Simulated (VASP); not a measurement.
# Al3Si in VASP: relaxation of the atoms with PBE

Aim: the relaxation of the atoms of Al3Si with PBE.

All numbers are computed with VASP 6.6.1; they aren't measurements. Logs are shortened: lines on timing, memory, paths and dates and some standing lists are left out, and cuts for length are marked.

## Step 1: The cell of the first run

The cell holds a slab with vacuum, 4 atoms: a = 2.857 Å, b = 2.857 Å, c = 19.675 Å, α = 90.00°, β = 90.00°, γ = 90.00°.

## Step 2: Relaxation of the atoms, PBE

The input, INCAR:

```
PREC = Accurate
ENCUT = 450
EDIFF = 1E-7
ISMEAR = 0
SIGMA = 0.1
LREAL = False
LASPH = True
NELM = 120
ALGO = Normal
ISIF = 2
LWAVE = False
LCHARG = False
LDIPOL = True
IDIPOL = 3
DIPOL = 0.5 0.5 0.355
GGA = PE
IBRION = 2
NSW = 36
EDIFFG = -0.025
GGA_COMPAT = False
NELMIN = 4
NELMDL = -8
```

The input, KPOINTS:

```
Automatic mesh
0
Gamma
  9 9 1
```

The input, POSCAR:

```
Al3Si
1.0
    2.8567582919      0.0000000000      0.0000000000
    0.0000000000      2.8567582919      0.0000000000
    0.0000000000      0.0000000000     19.6746954090
Al Si
3 1
Selective dynamics
Direct
    0.5000000000      0.5000000000      0.2033068323  F F F
    0.0000000000      0.0000000000      0.3092728581  F F F
    0.5000000000      0.5000000000      0.4154928571  F F F
    1.0000000000      1.0000000000      0.4905554306  F F T
```

Potentials or basis: VASP PAW PBE potentials, release 64 (Al, Si).

Run with:

```
$ cat potpaw_PBE.64/Al/POTCAR potpaw_PBE.64/Si/POTCAR > POTCAR
$ mpirun -np 1 vasp_std > vasp.out
```

OUTCAR:

```text
PREC = Accurate
   ENCUT = 450
   EDIFF = 1E-7
   ISMEAR = 0
   LREAL = False
   LASPH = True
   NELM = 120
   ISIF = 2
   GGA = PE
   IBRION = 2
   NSW = 36
   EDIFFG = -0.025
   NELMIN = 4
   NELMDL = -8

 ion  position               nearest neighbor table
   1  0.500  0.500  0.203-   2 2.90   2 2.90   2 2.90   2 2.90
   2  0.000  0.000  0.309-   1 2.90   1 2.90   1 2.90   1 2.90   3 2.91   3 2.91   3 2.91   3 2.91

   3  0.500  0.500  0.415-   4 2.50   4 2.50   4 2.50   4 2.50   2 2.91   2 2.91   2 2.91   2 2.91

   4  0.000  0.000  0.491-   3 2.50   3 2.50   3 2.50   3 2.50

  LATTYP: Found a simple tetragonal cell.
 ALAT       =     2.8567582919
 C/A-ratio  =     6.8870703779

  Lattice vectors:

 A1 = (   2.8567582919,   0.0000000000,   0.0000000000)
 A2 = (   0.0000000000,   2.8567582919,   0.0000000000)
 A3 = (   0.0000000000,   0.0000000000,  19.6746954090)

Analysis of symmetry for initial positions (statically):
=====================================================================
 Subroutine PRICEL returns:
 Original cell was already a primitive cell.

 Routine SETGRP: Setting up the symmetry group for a
 simple tetragonal supercell.

 Subroutine GETGRP returns: Found  8 space group operations
 (whereof  8 operations were pure point group operations)
 out of a pool of 16 trial point group operations.

The static configuration has the point symmetry C_4v.

Analysis of symmetry for dynamics (positions and initial velocities):
=====================================================================
 Subroutine PRICEL returns:
 Original cell was already a primitive cell.

 Routine SETGRP: Setting up the symmetry group for a
 simple tetragonal supercell.

 Subroutine GETGRP returns: Found  8 space group operations
 (whereof  8 operations were pure point group operations)
 out of a pool of 16 trial point group operations.

The dynamic configuration has the point symmetry C_4v.

Analysis of constrained symmetry for selective dynamics:
=====================================================================
 Subroutine PRICEL returns:
 Original cell was already a primitive cell.

 Routine SETGRP: Setting up the symmetry group for a
 simple tetragonal supercell.

 Subroutine GETGRP returns: Found  8 space group operations
 (whereof  8 operations were pure point group operations)
 out of a pool of 16 trial point group operations.

The constrained configuration has the point symmetry C_4v.

 Subroutine INISYM returns: Found  8 space group operations
 (whereof  8 operations are pure point group operations),
 and found     1 'primitive' translations

----------------------------------------------------------------------------------------

                                     Primitive cell

  volume of cell :     160.5665

  direct lattice vectors                    reciprocal lattice vectors
     2.856758292  0.000000000  0.000000000     0.350047116  0.000000000  0.000000000
     0.000000000  2.856758292  0.000000000     0.000000000  0.350047116  0.000000000
     0.000000000  0.000000000 19.674695409     0.000000000  0.000000000  0.050826708

  length of vectors
     2.856758292  2.856758292 19.674695409     0.350047116  0.350047116  0.050826708

  position of ions in fractional coordinates (direct lattice)
     0.500000000  0.500000000  0.203306832
     0.000000000  0.000000000  0.309272858
     0.500000000  0.500000000  0.415492857
     0.000000000  0.000000000  0.490555431

  ion indices of the primitive-cell ions
   primitive index   ion index
                 1           1
                 2           2
                 3           3
                 4           4

----------------------------------------------------------------------------------------

 KPOINTS: Automatic mesh

Automatic generation of k-mesh.
 Grid dimensions read from file:
 generate k-points for:    9    9    1

 Generating k-lattice:

[... 33 lines left out ...]
   k-points           NKPTS =     15   k-points in BZ     NKDIM =     15   number of bands    NBANDS=     10
   number of dos      NEDOS =    301   number of ions     NIONS =      4
   total plane-waves  NPLWV =  56000
   dimension x,y,z NGX =    20 NGY =   20 NGZ =  140
   dimension x,y,z NGXF=    40 NGYF=   40 NGZF=  280
   ions per type =               3   1
   NGX,Y,Z   is equivalent  to a cutoff of  11.64, 11.64, 11.83 a.u.
   NGXF,Y,Z  is equivalent  to a cutoff of  23.28, 23.28, 23.66 a.u.
 SYSTEM =  unknown system
   PREC   = accura    normal or accurate (medium, high low for compatibility)
   ISTART =      0    job   : 0-new  1-cont  2-samecut
   ICHARG =      2    charge: 1-file 2-atom 10-const
   ISPIN  =      1    spin polarized calculation?
   LNONCOLLINEAR =      F non collinear calculations
   LSORBIT =      F    spin-orbit coupling
   LASPH  =      T    aspherical Exc in radial PAW
   ENCUT  =  450.0 eV  33.07 Ry    5.75 a.u.   4.94  4.94 34.03*2*pi/ulx,y,z
   NELM   =    120;   NELMIN=  4; NELMDL= -8     # of ELM steps
   EDIFF  = 0.1E-06   stopping-criterion for ELM
   LREAL  =      F    real-space projection
   EDIFFG = -.3E-01   stopping-criterion for IOM
   NSW    =     36    number of steps for IOM
   IBRION =      2    ionic relax: 0-MD 1-quasi-New 2-CG
   NFREE  =      1    steps in history (QN), initial steepest desc. (CG)
   ISIF   =      2    stress and relaxation
   ISYM   =      2    0-nonsym 1-usesym 2-fastsym
   POTIM  = 0.5000    time-step for ionic-motion
   TEBEG  =    0.0;   TEEND  =   0.0 temperature during run
   PSTRESS=    0.0 pullay stress
   NELECT =      13.0000    total number of electrons
   NUPDOWN=      -1.0000    fix difference up-down
   EMIN   =  10.00;   EMAX   =-10.00  energy-range for DOS
   EFERMI =   0.00;   METHOD = LEGACY
   ISMEAR =     0;   SIGMA  =   0.10  broadening in eV -4-tet -1-fermi 0-gaus
   EFERMI_NEDOS =   21; number of points for ismear=-14 and -15
   IALGO  =     38    algorithm
   IMIX   =      4    mixing-type and parameters
     AMIX     =   0.40;   BMIX     =  1.00
     AMIX_MAG =   1.60;   BMIX_MAG =  1.00
  volume/ion in A,a.u.               =      40.14       270.89
  Fermi-wavevector in a.u.,A,eV,Ry     =   0.708224  1.338350  6.824437  0.501582
  Thomas-Fermi vector in A             =   1.794483
   LORBIT       =      0    0 simple, 1 ext, 2 COOP (PROOUT), +10 PAW based schemes
   GGA     = PE    functional components
   LHFCALC =     F    Hartree Fock is set to
   AEXX    =    0.0000 exact exchange contribution
   IVDW    =     0    specifies the selected vdW correction
   LEPSILON=     F    determine dielectric tensor
   LRPA    =     F    only Hartree local field effects (RPA)
 conjugate gradient relaxation of ions
 non-spin polarized calculation
 Gauss-broadening in eV      SIGMA  =   0.10
  energy-cutoff  :      450.00
  volume of cell :      160.57
 maximum number of plane-waves:      3502
 NGX is ok and might be reduce to    20
   NGX =  9   NGY =  9   NGZ = 69

--------------------------------------- Ionic step        1  -------------------------------------------

 number of electron      13.0000001 magnetization

 Free energy of the ion-electron system (eV)
  ---------------------------------------------------
  ext. energy  EPLUGINS =         0.00000000
  ---------------------------------------------------
  free energy    TOTEN  =       -15.08998935 eV

  energy without entropy =      -15.07954375  energy(sigma->0) =      -15.08476655

------------------------ aborting loop because EDIFF is reached ----------------------------------------

  FORCE on cell =-STRESS in cart. coord.  units (eV):
  Direction    XX          YY          ZZ          XY          YZ          ZX
  --------------------------------------------------------------------------------------
  -------------------------------------------------------------------------------------
  Total       -0.3970885     -0.3970885      3.6423860      0.0000000      0.0000000      0.0000000
  in kB       -3.9622588     -3.9622588     36.3447373      0.0000000      0.0000000      0.0000000
  external PRESSURE =       9.4734066 kB  Pullay stress =       0.0000000 kB
[... 95 lines left out ...]
  FREE ENERGIE OF THE ION-ELECTRON SYSTEM (eV)
  ---------------------------------------------------
  free  energy   TOTEN  =       -15.3936440092 eV

  energy  without entropy=      -15.3895799236  energy(sigma->0) =      -15.39161197

 dipolmoment           0.000000      0.000000     -0.010207 electrons x Angstroem

--------------------------------------- Ionic step        4  -------------------------------------------

 number of electron      13.0000001 magnetization

------------------------ aborting loop because EDIFF is reached ----------------------------------------
[... 71 lines left out ...]
--------------------------------------- Ionic step        6  -------------------------------------------

 number of electron      13.0000001 magnetization

 dipolmoment           0.000000      0.000000      0.021034 electrons x Angstroem

 Free energy of the ion-electron system (eV)
  ---------------------------------------------------
  ext. energy  EPLUGINS =         0.00000000
  ---------------------------------------------------
  free energy    TOTEN  =       -15.41312856 eV

  energy without entropy =      -15.40923638  energy(sigma->0) =      -15.41118247

 E-fermi :   0.8751     XC(G=0):  -5.1567

 val. band max:        0.4492553584   @ k =   0.3333   0.1111   0.0000
 cond. band min:       0.9184032603   @ k =   0.3333   0.0000   0.0000
 fundamental gap:      0.4691479020
 Fermi energy:         0.8751354935

 k-point     1 :       0.0000    0.0000    0.0000
  band No.  band energies     occupation
      1     -10.8104      2.00000
      2      -9.1760      2.00000
      3      -6.8586      2.00000
      4      -3.9832      2.00000
      5      -1.5307      2.00000
      6       2.1245      0.00000
      7       4.3195      0.00000
      8       5.3122      0.00000
      9       5.4328      0.00000
     10       5.7800      0.00000
[... 170 lines left out ...]
 k-point    15 :       0.4444    0.4444    0.0000
  band No.  band energies     occupation
      1      -4.1637      2.00000
      2      -2.4310      2.00000
      3      -2.4229      2.00000
      4      -1.6382      2.00000
      5      -0.9353      2.00000
      6      -0.1296      2.00000
      7       0.1571      2.00000
      8       1.0269      0.03183
      9       1.2560      0.00000
     10       1.6977      0.00000

------------------------ aborting loop because EDIFF is reached ----------------------------------------

 vacuum level on the upper side and lower side of the slab       (xc-potential included)         0.213        -0.238

  FORCE on cell =-STRESS in cart. coord.  units (eV):
  Direction    XX          YY          ZZ          XY          YZ          ZX
  --------------------------------------------------------------------------------------
  -------------------------------------------------------------------------------------
  Total       -2.5619906     -2.5619906      0.2395587      0.0000000      0.0000000      0.0000000
  in kB      -25.5642527    -25.5642527      2.3903833      0.0000000      0.0000000      0.0000000
  external PRESSURE =     -16.2460407 kB  Pullay stress =       0.0000000 kB
[... 19 lines left out ...]
  FREE ENERGIE OF THE ION-ELECTRON SYSTEM (eV)
  ---------------------------------------------------
  free  energy   TOTEN  =       -15.4131285598 eV

  energy  without entropy=      -15.4092363766  energy(sigma->0) =      -15.41118247

 reached required accuracy - stopping structural energy minimisation

 vacuum level on the upper side and lower side of the slab         5.458         4.996
```

Run time: 5 min. Hardware: 1 thread of AMD EPYC, shared host; peak memory 0.19 GiB.

Results:

```
Free energy               : -15.4131 eV
Energy gained by relaxing : 80.8 meV/atom
Ionic steps               : 6
Band gap on the k mesh    : zero (an odd number of electrons rules out a gap without spin polarisation)
```

Step by step:
```csv
step,energy change (eV),largest force on free atoms (eV/Å),pressure (GPa)
1,0.0000,1.9515,0.95
2,-0.1561,1.3401,0.09
3,-0.3037,0.4660,-1.16
4,-0.2025,0.8004,-2.56
5,-0.3202,0.1820,-1.78
6,-0.3231,0.0014,-1.62
```

Final structure:
```
CELL_PARAMETERS angstrom
2.85676 0.00000 0.00000
0.00000 2.85676 0.00000
0.00000 0.00000 19.67470
ATOMIC_POSITIONS crystal
Al 0.50000 0.50000 0.20331
Al 0.00000 0.00000 0.30927
Al 0.50000 0.50000 0.41549
Si 0.00000 0.00000 0.50757
```

The gap in the log of VASP goes by the Fermi energy; the results here count the filled bands.